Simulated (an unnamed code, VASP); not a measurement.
## Two plane-wave programs on SnSe

The input INCAR:

```
SYSTEM = SnSe
ALGO     = Normal         ! electronic algorithm
EDIFF    = 1E-6           ! SCF threshold, eV
EDIFFG   = -0.04          ! ionic threshold
ENCUT    = 600            ! plane-wave cutoff, eV
GGA      = PE             ! functional
IBRION   = 2              ! ionic algorithm
ISIF     = 3              ! what is computed and relaxed
ISMEAR   = 0              ! smearing method
LASPH    = .TRUE.         ! aspherical terms in the spheres
LCHARG   = .FALSE.        ! write CHGCAR
LREAL    = .FALSE.        ! projectors in reciprocal space
LWAVE    = .FALSE.        ! write WAVECAR
NELM     = 80             ! most SCF steps
NSW      = 90             ! ionic steps
PREC     = Accurate       ! precision mode
SIGMA    = 0.1            ! smearing width, eV
```

File KPOINTS:

```
k-points
0
G
  6 6 4
  0 0 0
```

The input POSCAR:

```
SnSe
1.0
    3.4470145500      0.0000000000      0.0000000000
   -1.7235072800      2.9852021700      0.0000000000
    0.0000000000      0.0000000000      6.5011862100
Sn Se
1 1
Direct
    0.0000000000      0.0000000000      0.0000000000
    0.0000000000      0.0000000000      0.5000000000
```

Input for the unnamed code:

```yaml
crystal:
  lattice:
    - [3.44701455, 0.0, 0.0]
    - [-1.72350728, 2.98520217, 0.0]
    - [0.0, 0.0, 6.50118621]
  atoms:
    - { symbol: Sn, position: [0.0, 0.0, 0.0] }
    - { symbol: Se, position: [0.0, 0.0, 0.5] }
basis:
  ecutwfc: 420
kpoints:
  mp_grid: { grid: [6, 6, 4] }
hamiltonian:
  xc: pbe
scf:
  occupations: { method: gaussian, width: 0.1 }
  lower_state_search: "off"
output:
  forces: true
  stress: true
  eigenvalues: true
relax:
  adjacent_minimum: "off"
  f_tol: 0.04
  max_steps: 70
  cell: { stress_tol: 0.4 }
```

Alike in both runs: task relaxation of cell and atoms; functional PBE; k mesh 6 × 6 × 4; occupations gaussian, width 0.1 eV; no spin polarisation.

|  | VASP | unnamed code |
| --- | --- | --- |
| version | VASP 6.6.1 | unnamed code |
| potentials or method | VASP PAW PBE potentials, release 64 (Sn_d, Se), cutoff 600 eV | scalar-relativistic, plane waves, PAW |
| valence electrons in the cell | 20 | 30 |

|  | VASP | unnamed code | unnamed code less VASP |
| --- | --- | --- | --- |
| gap on the k mesh at the Fermi level, each at its own relaxed structure (eV) | none | none | - |
| relaxed volume (Å³/atom) | 25.60 | 25.62 | +0.015 |
| relaxed cell length with the largest relative difference (Å) | 5.653 | 5.638 | -0.0155 |

A gap of «none» marks a metal or a gap that the smearing closes. VASP's potentials hold 20 valence electrons a cell and the unnamed code's 30, so a difference there can come from the potentials and not from the codes.

Noted on VASP's run: the volume moved by over 15 %.

How long it took:

- unnamed code: 7.6 s of wall time on 1 thread of an Intel Xeon 6975P-C (Granite Rapids), started by `dft run input.yaml --threads 1 --pin off --max-ram 2560MiB --backend cpu --events-out ev --progress --plain --runs-dir out`.

Each time is that of a single run on a host shared with other jobs, which can slow it. The unnamed code's time covers its whole relaxation, of 7 steps. The unnamed code was a development build. These times show the scale of the cost.
